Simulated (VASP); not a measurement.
# Cu2NiS4 (C2/m) in VASP: single point with PBEsol

Aim: the single point of Cu2NiS4 with PBEsol.

All numbers are computed with VASP 6.6.1; they aren't measurements. Logs are shortened: lines on timing, memory, paths and dates and some standing lists are left out, and cuts for length are marked.

**1. The cell of the first run**

The structure is monoclinic, space group C2/m (No. 12). Conventional cell: a = 12.559 Å, b = 3.242 Å, c = 5.833 Å, α = 90.00°, β = 115.50°, γ = 90.00°. Ni (site symmetry 2/m) has 6 S at 2.33 to 2.42 Å and 2 Cu at 2.94 Å within 3.1 Å. S (site symmetry m) has 2 Ni at 2.42 Å and 3 Cu at 2.47 to 2.54 Å and 10 S at 3.16 to 3.38 Å within 3.4 Å. Within 3.1 Å of S (site symmetry m) lie 1 Ni at 2.33 Å and 3 Cu at 2.35 to 2.36 Å and 1 S at 2.99 Å. Cu (site symmetry m) has 6 S at 2.35 to 2.54 Å and 2 Cu at 2.82 Å and 1 Ni at 2.94 Å within 3.1 Å.

**2. Single point, PBEsol**

Input file POSCAR:

```
Cu2NiS4
1.0
    0.0000000000      3.2415959900      0.0000000000
    3.6547637400     -1.6207985000      5.1063496800
    2.8200208800      0.0000000000     -5.1063496800
Ni S Cu
1 4 2
Direct
    0.0000000000      0.0000000000      0.0000000000
    0.3622000000      0.7244000000      0.0228000000
    0.6378000000      0.2756000000      0.9772000000
    0.1045000000      0.2090000000      0.4411000000
    0.8955000000      0.7910000000      0.5589000000
    0.2569000000      0.5138000000      0.3095000000
    0.7431000000      0.4862000000      0.6905000000
```

Input file INCAR.step1:

```
PREC = Accurate
ENCUT = 520
EDIFF = 1E-7
ISMEAR = -1
SIGMA = 0.0166
LREAL = False
LASPH = True
NELM = 60
ALGO = Normal
ISIF = 2
LWAVE = False
LCHARG = True
LMAXMIX = 4
GGA = PS
NBANDS = 37
```

Input file KPOINTS.step1:

```
Automatic mesh
0
Gamma
  7 7 4
```

Input file INCAR.step2:

```
PREC = Accurate
ENCUT = 520
EDIFF = 1E-7
ISMEAR = -5
SIGMA = 0.0166
LREAL = False
LASPH = True
NELM = 60
ALGO = Normal
ISIF = 2
LWAVE = False
LCHARG = False
LMAXMIX = 4
GGA = PS
LORBIT = 10
NBANDS = 37
NEDOS = 1001
ICHARG = 11
```

Input file KPOINTS.step2:

```
Automatic mesh
0
Gamma
  11 11 6
```

Potentials or basis: VASP PAW PBE potentials, release 64 (Ni, S, Cu).

On the command line:

```
$ cat potpaw_PBE.64/Ni/POTCAR potpaw_PBE.64/S/POTCAR potpaw_PBE.64/Cu/POTCAR > POTCAR
$ cp INCAR.step1 INCAR
$ cp KPOINTS.step1 KPOINTS
$ mpirun -np 1 vasp_std > vasp.out
$ cp INCAR.step2 INCAR
$ cp KPOINTS.step2 KPOINTS
$ mpirun -np 1 vasp_std > vasp.out
```

OUTCAR:

```text
PREC = Accurate
   ENCUT = 520
   EDIFF = 1E-7
   ISMEAR = -5
   LREAL = False
   LASPH = True
   NELM = 60
   ISIF = 2
   GGA = PS
   LORBIT = 10
   ICHARG = 11

 ion  position               nearest neighbor table
   1  0.000  0.000  0.000-   4 2.33   5 2.33   3 2.42   2 2.42   3 2.42   2 2.42
   2  0.362  0.724  0.023-   1 2.42   1 2.42   7 2.47   7 2.47   6 2.54
   3  0.638  0.276  0.977-   1 2.42   1 2.42   6 2.47   6 2.47   7 2.54
   4  0.105  0.209  0.441-   1 2.33   6 2.35   7 2.36   7 2.36
   5  0.895  0.791  0.559-   1 2.33   7 2.35   6 2.36   6 2.36
   6  0.257  0.514  0.309-   4 2.35   5 2.36   5 2.36   3 2.47   3 2.47   2 2.54
   7  0.743  0.486  0.691-   5 2.35   4 2.36   4 2.36   2 2.47   2 2.47   3 2.54

  LATTYP: Found a base centered monoclinic cell.
 ALAT       =    12.5589975794
 B/A-ratio  =     0.2581094526
 C/A-ratio  =     0.4644713458
 COS(beta)  =    -0.4304729900

  Lattice vectors:

 A1 = (   3.6547637400,   1.6207974900,   5.1063496800)
 A2 = (   3.6547637400,  -1.6207985000,   5.1063496800)
 A3 = (   2.8200208800,   0.0000000000,  -5.1063496800)

Analysis of symmetry for initial positions (statically):
=====================================================================
 Subroutine PRICEL returns:
 Original cell was already a primitive cell.

 Routine SETGRP: Setting up the symmetry group for a
 base centered monoclinic supercell.

 Subroutine GETGRP returns: Found  4 space group operations
 (whereof  4 operations were pure point group operations)
 out of a pool of  4 trial point group operations.

The static configuration has the point symmetry C_2h.

Analysis of symmetry for dynamics (positions and initial velocities):
=====================================================================
 Subroutine PRICEL returns:
 Original cell was already a primitive cell.

 Routine SETGRP: Setting up the symmetry group for a
 base centered monoclinic supercell.

 Subroutine GETGRP returns: Found  4 space group operations
 (whereof  4 operations were pure point group operations)
 out of a pool of  4 trial point group operations.

The dynamic configuration has the point symmetry C_2h.

 Subroutine INISYM returns: Found  4 space group operations
 (whereof  4 operations are pure point group operations),
 and found     1 'primitive' translations

----------------------------------------------------------------------------------------

                                     Primitive cell

  volume of cell :     107.1753

  direct lattice vectors                    reciprocal lattice vectors
     0.000000000  3.241595990  0.000000000     0.077222670  0.308490016  0.042646813
     3.654763740 -1.620798500  5.106349680     0.154445292  0.000000000  0.085293600
     2.820020880  0.000000000 -5.106349680     0.154445292  0.000000000 -0.110541010

  length of vectors
     3.241595990  6.485298207  5.833294508     0.320855391  0.176432271  0.189928047

  position of ions in fractional coordinates (direct lattice)
     0.000000000  0.000000000  0.000000000
     0.362200000  0.724400000  0.022800000
     0.637800000  0.275600000  0.977200000
     0.104500000  0.209000000  0.441100000
     0.895500000  0.791000000  0.558900000
     0.256900000  0.513800000  0.309500000
     0.743100000  0.486200000  0.690500000

  ion indices of the primitive-cell ions
   primitive index   ion index
                 1           1
                 2           2
                 3           3
                 4           4
                 5           5
                 6           6
                 7           7

----------------------------------------------------------------------------------------

 KPOINTS: Automatic mesh

Automatic generation of k-mesh.
 Grid dimensions read from file:
 generate k-points for:   11   11    6

 Generating k-lattice:

  Cartesian coordinates                     Fractional coordinates (reciprocal lattice)
     0.007020243  0.028044547  0.003876983     0.090909091 -0.000000000  0.000000000
     0.014040481  0.000000000  0.007753964     0.000000000  0.090909091  0.000000000
     0.025740882  0.000000000 -0.018423502     0.000000000  0.000000000  0.166666667

  Length of vectors
     0.029168672  0.016039297  0.031654675

  Shift w.r.t. Gamma in fractional coordinates (k-lattice)
     0.000000000  0.000000000  0.000000000

 TETIRR: Found   2176 inequivalent tetrahedra from     4356

 Subroutine IBZKPT returns following result:
 ===========================================

 Found    204 irreducible k-points:

 Following reciprocal coordinates:
            Coordinates               Weight
  0.000000  0.000000  0.000000      1.000000
  0.090909 -0.000000 -0.000000      4.000000
  0.181818  0.000000 -0.000000      4.000000
  0.272727 -0.000000 -0.000000      4.000000
  0.363636  0.000000 -0.000000      4.000000
  0.454545  0.000000  0.000000      4.000000
[... 16 lines left out ...]
 -0.454545  0.181818 -0.000000      4.000000
 -0.363636  0.181818 -0.000000      2.000000
 [... further k-points ...]
   k-points           NKPTS =    204   k-points in BZ     NKDIM =    204   number of bands    NBANDS=     37
   number of dos      NEDOS =   1001   number of ions     NIONS =      7
   total plane-waves  NPLWV =  55296
   dimension x,y,z NGX =    24 NGY =   48 NGZ =   48
   dimension x,y,z NGXF=    48 NGYF=   96 NGZF=   96
   ions per type =               1   4   2
   NGX,Y,Z   is equivalent  to a cutoff of  12.31, 12.30, 13.68 a.u.
   NGXF,Y,Z  is equivalent  to a cutoff of  24.62, 24.61, 27.36 a.u.
 SYSTEM =  unknown system
   PREC   = accura    normal or accurate (medium, high low for compatibility)
   ISTART =      0    job   : 0-new  1-cont  2-samecut
   ICHARG =     11    charge: 1-file 2-atom 10-const
   ISPIN  =      1    spin polarized calculation?
   LNONCOLLINEAR =      F non collinear calculations
   LSORBIT =      F    spin-orbit coupling
   LASPH  =      T    aspherical Exc in radial PAW
   ENCUT  =  520.0 eV  38.22 Ry    6.18 a.u.   6.03 12.06 10.85*2*pi/ulx,y,z
   NELM   =     60;   NELMIN=  2; NELMDL=  0     # of ELM steps
   EDIFF  = 0.1E-06   stopping-criterion for ELM
   LREAL  =      F    real-space projection
   EDIFFG = 0.1E-05   stopping-criterion for IOM
   NSW    =      0    number of steps for IOM
   IBRION =     -1    ionic relax: 0-MD 1-quasi-New 2-CG
   NFREE  =      0    steps in history (QN), initial steepest desc. (CG)
   ISIF   =      2    stress and relaxation
   ISYM   =      2    0-nonsym 1-usesym 2-fastsym
   POTIM  = 0.5000    time-step for ionic-motion
   TEBEG  =    0.0;   TEEND  =   0.0 temperature during run
   PSTRESS=    0.0 pullay stress
   NELECT =      56.0000    total number of electrons
   NUPDOWN=      -1.0000    fix difference up-down
   EMIN   =  10.00;   EMAX   =-10.00  energy-range for DOS
   EFERMI =   0.00;   METHOD = LEGACY
   ISMEAR =    -5;   SIGMA  =   0.02  broadening in eV -4-tet -1-fermi 0-gaus
   EFERMI_NEDOS =   21; number of points for ismear=-14 and -15
   IALGO  =     38    algorithm
   IMIX   =      4    mixing-type and parameters
     AMIX     =   0.40;   BMIX     =  1.00
     AMIX_MAG =   1.60;   BMIX_MAG =  1.00
  volume/ion in A,a.u.               =      15.31       103.32
  Fermi-wavevector in a.u.,A,eV,Ry     =   1.318578  2.491752 23.655752  1.738649
  Thomas-Fermi vector in A             =   2.448538
   LORBIT       =     10    0 simple, 1 ext, 2 COOP (PROOUT), +10 PAW based schemes
   GGA     = PS    functional components
   LHFCALC =     F    Hartree Fock is set to
   AEXX    =    0.0000 exact exchange contribution
   IVDW    =     0    specifies the selected vdW correction
   LEPSILON=     F    determine dielectric tensor
   LRPA    =     F    only Hartree local field effects (RPA)
 non-spin polarized calculation
 Fermi weights with tetrahedron method with Bloechl corrections
  energy-cutoff  :      520.00
  volume of cell :      107.18
 maximum number of plane-waves:      2915

 number of electron      56.0000010 magnetization

 Free energy of the ion-electron system (eV)
  ---------------------------------------------------
  ext. energy  EPLUGINS =         0.00000000
  ---------------------------------------------------
  free energy    TOTEN  =       -32.67881770 eV

  energy without entropy =      -32.67881770  energy(sigma->0) =      -32.67881770

 E-fermi :   6.4643     XC(G=0): -11.2768

 val. band max:        6.5559372671   @ k =   0.0000  -0.3636   0.1667
 cond. band min:       6.4155775057   @ k =   0.2727  -0.4545   0.3333
 fundamental gap:     -0.1403597614
 Fermi energy:         6.4643456572

 k-point     1 :       0.0000    0.0000    0.0000
  band No.  band energies     occupation
      1      -8.4183      2.00000
      2      -6.5108      2.00000
      3      -6.3100      2.00000
      4      -6.0961      2.00000
      5      -0.6835      2.00000
      6      -0.0970      2.00000
[... 29 lines left out ...]
     36      13.0267      0.00000
     37      13.5780      0.00000

 k-point     2 :       0.0909   -0.0000   -0.0000
  band No.  band energies     occupation
      1      -8.3265      2.00000
      2      -6.4778      2.00000
      3      -6.2704      2.00000
      4      -6.0544      2.00000
      5      -0.5578      2.00000
      6      -0.0103      2.00000
[... 29 lines left out ...]
     36      13.5018      0.00000
     37      13.8738      0.00000

 k-point     3 :       0.1818    0.0000   -0.0000
  band No.  band energies     occupation
      1      -8.0582      2.00000
      2      -6.3831      2.00000
      3      -6.1617      2.00000
      4      -5.9478      2.00000
      5      -0.2040      2.00000
      6       0.2432      2.00000
[... 29 lines left out ...]
     36      13.8633      0.00000
     37      13.9590      0.00000

 k-point     4 :       0.2727   -0.0000   -0.0000
  band No.  band energies     occupation
      1      -7.6374      2.00000
      2      -6.2425      2.00000
      3      -6.0158      2.00000
      4      -5.8349      2.00000
      5       0.2884      2.00000
      6       0.6273      2.00000
[... 29 lines left out ...]
     36      13.1843      0.00000
     37      13.7681      0.00000
[... 683 lines left out ...]
      1      -6.4407      2.00000
      2      -6.2019      2.00000
      3      -6.0300      2.00000
      4      -5.7440      2.00000
      5       0.1819      2.00000
      6       0.6731      2.00000
[... 29 lines left out ...]
     36      13.6525      0.00000
     37      14.1891      0.00000

 k-point    23 :      -0.4545    0.1818   -0.0000
  band No.  band energies     occupation
      1      -6.6756      2.00000
      2      -6.0099      2.00000
      3      -5.9143      2.00000
      4      -5.7680      2.00000
      5       0.4351      2.00000
      6       0.5687      2.00000
[... 29 lines left out ...]
     36      13.4503      0.00000
     37      13.8689      0.00000

 k-point    24 :      -0.3636    0.1818   -0.0000
  band No.  band energies     occupation
      1      -7.1942      2.00000
      2      -5.9617      2.00000
      3      -5.9160      2.00000
      4      -5.7899      2.00000
      5       0.7101      2.00000
      6       0.8243      2.00000
[... 29 lines left out ...]
     36      13.1612      0.00000
     37      13.6181      0.00000

 [... further k-points ...]
[... 5 lines left out ...]
  --------------------------------------------------------------------------------------
  -------------------------------------------------------------------------------------
  Total       -5.4948960     -0.8319716     -3.4237573      0.0000005      0.0000002     -1.2979123
  in kB      -82.1438957    -12.4372492    -51.1821807      0.0000072      0.0000037    -19.4026549
  external PRESSURE =     -48.5877752 kB  Pullay stress =       0.0000000 kB

 VOLUME and BASIS-vectors are now :
 -----------------------------------------------------------------------------
  energy-cutoff  :      520.00
  volume of cell :      107.18
      direct lattice vectors                 reciprocal lattice vectors
     0.000000000  3.241595990  0.000000000     0.077222670  0.308490016  0.042646813
     3.654763740 -1.620798500  5.106349680     0.154445292  0.000000000  0.085293600
     2.820020880  0.000000000 -5.106349680     0.154445292  0.000000000 -0.110541010

 POSITION                                       TOTAL-FORCE (eV/Angst)
 -----------------------------------------------------------------------------------
      0.00000      0.00000      0.00000        -0.000000      0.000000     -0.000000
      2.71181     -0.00000      3.58261         0.071436     -0.000000      0.713309
      3.76298      1.62080     -3.58261        -0.071436      0.000000     -0.713309
      2.00776     -0.00000     -1.18518        -0.188451      0.000000      0.245505
      4.46703      1.62080      1.18518         0.188451     -0.000000     -0.245505
      2.75061     -0.00000      1.04323         0.032508     -0.000000      0.547912
      3.72417      1.62080     -1.04323        -0.032508      0.000000     -0.547912
 -----------------------------------------------------------------------------------
    total drift:                               -0.000000     -0.000000      0.000000

  FREE ENERGIE OF THE ION-ELECTRON SYSTEM (eV)
  ---------------------------------------------------
  free  energy   TOTEN  =       -32.6788176974 eV

  energy  without entropy=      -32.6788176974  energy(sigma->0) =      -32.67881770

 total charge

# of ion       s       p       d       tot
------------------------------------------
    1        0.388   0.463   8.326   9.177
    2        1.372   2.217   0.000   3.589
    3        1.372   2.217   0.000   3.589
    4        1.370   2.215   0.000   3.584
    5        1.370   2.215   0.000   3.584
    6        0.378   0.397   9.144   9.920
    7        0.378   0.397   9.144   9.920
--------------------------------------------------
tot          6.629  10.121  26.614  43.364
```

Wall time 26 min (1 thread of Intel Xeon 8259CL, shared host); peak memory 0.74 GiB.

Results:

* Valence electrons inside the program's atomic spheres: Ni 9.18; S 3.59, 3.58 (each value once); Cu 9.92

Caveat: the PAW data sets were made with another functional, which shifts forces and pressure a little; the run has no spin polarisation.
